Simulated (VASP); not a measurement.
Set up this calculation in VASP 6.6.1, as the native input.

```yaml
Task: relaxation of cell and atoms
Functional: PBEsol
Potentials_or_basis: VASP PAW PBE potentials, release 64 (I)
Cutoff: 500 eV
k_mesh: 7 × 7 × 7
Occupations: fermi-dirac, width 0.02 eV
Spin: no spin polarisation
Dipole_correction: no
Further_INCAR_settings: ALGO = Normal; EDIFF = 1e-07; IBRION = 2; EDIFFG = -0.03; NSW = 80; ISIF = 3
```

The structure of I lies in POSCAR:

```
I
1.0
    3.3000000000      0.0000000000      0.0000000000
    0.0000000000      3.3000000000      0.0000000000
    0.0000000000      0.0000000000      3.3000000000
I
1
Direct
    0.0000000000      0.0000000000      0.0000000000
```

The input as run:

INCAR

```
PREC = Accurate
ENCUT = 500
EDIFF = 1E-7
ISMEAR = -1
SIGMA = 0.02
LREAL = False
LASPH = True
NELM = 120
ALGO = Normal
ISIF = 3
LWAVE = False
LCHARG = False
GGA = PS
IBRION = 2
NSW = 80
EDIFFG = -0.03
GGA_COMPAT = False
NELMIN = 4
```

KPOINTS

```
regular mesh
0
Gamma
  7 7 7
```

Potentials or basis: VASP PAW PBE potentials, release 64 (I).

Run with:

```bash
$ cat potpaw_PBE.64/I/POTCAR > POTCAR
$ mpirun -np 1 vasp_std > vasp.out
```

Results of the run:

| Property | Result |
| --- | --- |
| Relaxed volume | 38.40 Å³/atom |
| Relaxed cell | a = 3.374 Å, b = 3.374 Å, c = 3.374 Å, α = 90.00°, β = 90.00°, γ = 90.00° |
| Space group after relaxing (to 0.1 Å) | Pm-3m (No. 221) |
| Energy gained by relaxing | 17.3 meV/atom |
| Ionic steps | 3 |
| Pressure after relaxing | 0.0 GPa |
| Band gap on the k mesh | zero (an odd number of electrons rules out a gap without spin polarisation) |

Caveat: the PAW data sets were made with another functional, which shifts forces and pressure a little; spin-orbit coupling is left out, which moves the levels of the heavy elements; an odd number of electrons without spin polarisation forces a metal; a magnetic or distorted state may lie lower.

Wall time 19 s on 1 thread of Intel Xeon 8481C, on a shared host, peak memory 0.13 GiB.
